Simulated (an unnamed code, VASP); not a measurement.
## One calculation of Zn, two programs

```xyz
2
Lattice="2.7950 0.0000 0.0000 -1.3975 2.4205 0.0000 0.0000 0.0000 5.2528" Properties=species:S:1:pos:R:3 pbc="T T T"
Zn    0.0000    1.6137    1.3132
Zn    1.3975    0.8068    3.9396
```

Alike in both runs: task single point; functional RPBE; k mesh 22 × 22 × 10; occupations fermi-dirac, width 0.1 eV; no spin polarisation.

|  | VASP | unnamed code |
| --- | --- | --- |
| version | VASP 6.6.1 | unnamed code |
| potentials or method | VASP PAW PBE potentials, release 64 (Zn) | plane waves (420 eV) with PAW, scalar-relativistic |
| plane-wave cutoff (eV) | 520 | 420 |
| valence electrons in the cell | 24 | 24 |

```tsv
	VASP	unnamed code	unnamed code less VASP
pressure (GPa)	-5.0	-5.1	-0.15
traceless stress, the component that is largest in VASP (GPa)	1.56	1.64	+0.074
```

VASP's potentials were made for PBE, not for RPBE. The functional is the same, so the differences come from potentials, cutoffs and numerics.
